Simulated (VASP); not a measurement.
Set up this calculation in VASP 6.6.1, as the native input.

- Task: single point
- Functional: PBE
- Potentials or basis: VASP PAW PBE potentials, release 64 (Na_pv, Ti_sv, O)
- Cutoff: 520 eV
- k mesh: 4 × 4 × 4
- Occupations: gaussian, width 0.1 eV
- Spin: collinear spin
- Starting moments: [0.0, 0.0, 0.0, 1.0, 1.0, 0.0] μB
- Dipole correction: no
- Further INCAR settings: ALGO = Normal; EDIFF = 1e-06; NBANDS = 38

The structure of Na3Ti2O lies in POSCAR:

```
Na3Ti2O
1.0
    4.5967980600      0.0000000000      0.0000000000
    0.0000000000      4.5967980600      0.0000000000
    0.0000000000      0.0000000000      5.1211780900
Na Ti O
3 2 1
Direct
    0.5000000000      0.5000000000      0.0000000000
    0.0000000000      0.0000000000      0.5000000000
    0.5000000000      0.5000000000      0.5000000000
    0.5000000000      0.0000000000      0.5000000000
    0.0000000000      0.5000000000      0.5000000000
    0.0000000000      0.0000000000      0.0000000000
```

The cell was generated, and may not be a known phase.

The input as run:

INCAR

```
  PREC = Accurate
  ENCUT = 520
  EDIFF = 1E-6
  ISMEAR = 0
  SIGMA = 0.1
  LREAL = False
  LASPH = True
  NELM = 150
  ALGO = Normal
  ISIF = 2
  LWAVE = False
  LCHARG = False
  ISPIN = 2
  MAGMOM = 0 0 0 1 1 0
  LORBIT = 11
  LMAXMIX = 4
  GGA = PE
  NBANDS = 38
```

KPOINTS

```
Automatic mesh
0
Gamma
  4 4 4
```

Potentials or basis: VASP PAW PBE potentials, release 64 (Na_pv, Ti_sv, O).

Command:

```console
$ cat potpaw_PBE.64/Na_pv/POTCAR potpaw_PBE.64/Ti_sv/POTCAR potpaw_PBE.64/O/POTCAR > POTCAR
$ mpirun -np 1 vasp_std > vasp.out
```

It gave:

```
Pressure                                              : 18.2 GPa
Net moment                                            : 2.88 μB per cell
Site moments                                          : Na +0.01, +0.07, +0.04; Ti +0.99; O -0.04 μB
Valence electrons inside the program's atomic spheres : Na 6.09, 6.27, 6.40; Ti 10.38; O 4.73
```

Caveat: the stress differs along the axes, from -3 to 29 GPa.

Run time: 110 s on 1 thread of Intel Xeon 8481C, with other jobs on the host, peak memory 0.31 GiB.
